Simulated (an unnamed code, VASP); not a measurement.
**Ni in VASP and in the unnamed code**

The input INCAR:

```
PREC = Accurate
ENCUT = 600
EDIFF = 1E-6
ISMEAR = -1
SIGMA = 0.1
LREAL = F
LASPH = T
NELM = 120
ALGO = Normal
ISIF = 2
LWAVE = F
LCHARG = F
GGA = CA
NBANDS = 17
GGA_COMPAT = F
```

Contents of KPOINTS:

```
Automatic mesh
0
Gamma
  17 17 17
```

POSCAR

```
Ni
1.0
   -2.7903293091      2.7907291049      1.1517304647
    2.7907291049     -2.7903293091      1.1517304647
    1.4513191013      1.4513191013     -1.1509982378
Ni
2
Direct
    0.0000233866      0.9999766134      1.0000000000
    0.7499766134      0.2500233866      0.5000000000
```

Input for the unnamed code:

```yaml
crystal:
  lattice:
    - [-2.7903293091, 2.7907291049, 1.1517304647]
    - [2.7907291049, -2.7903293091, 1.1517304647]
    - [1.4513191013, 1.4513191013, -1.1509982378]
  atoms:
    - { symbol: Ni, position: [2.33866e-05, 0.9999766134, 1.0] }
    - { symbol: Ni, position: [0.7499766134, 0.2500233866, 0.5] }
hamiltonian:
  xc: lda
  pseudopotentials:
    kind: paw
    paw:
      Ni: "pseudopotentials/Ni.paw"
basis:
  ecutwfc: 420
  fft_grid_basis: typed
kpoints:
  mp_grid: { grid: [17, 17, 17], shift: [0, 0, 0] }
magnetization:
  spin_polarized: false
scf:
  occupations: { method: fermi_dirac, width: 0.1 }
  lower_state_search: "off"
output:
  stress: true
```

Alike in both runs: task single point; functional LDA; k mesh 17 × 17 × 17; occupations fermi-dirac, width 0.1 eV; no spin polarisation.

|  | VASP | unnamed code |
| --- | --- | --- |
| version | VASP 6.6.1 | unnamed code |
| potentials or method | VASP PAW LDA potentials, release 64 (Ni) | plane waves (420 eV) with PAW, scalar-relativistic |
| plane-wave cutoff (eV) | 600 | 420 |
| valence electrons in the cell | 20 | 36 |

```tsv
	VASP	unnamed code	unnamed code less VASP
pressure (GPa)	24.9	25.4	+0.46
traceless stress, the component that is largest in VASP (GPa)	0.49	0.39	-0.101
```

The unnamed code warns that its potentials were made for another functional, while VASP's fit it. LDA's correlation is that of Perdew and Zunger in VASP and of Perdew and Wang (1992) in the unnamed code. VASP's potentials hold 20 valence electrons a cell and the unnamed code's 36, so a difference there can come from the potentials and not from the codes.
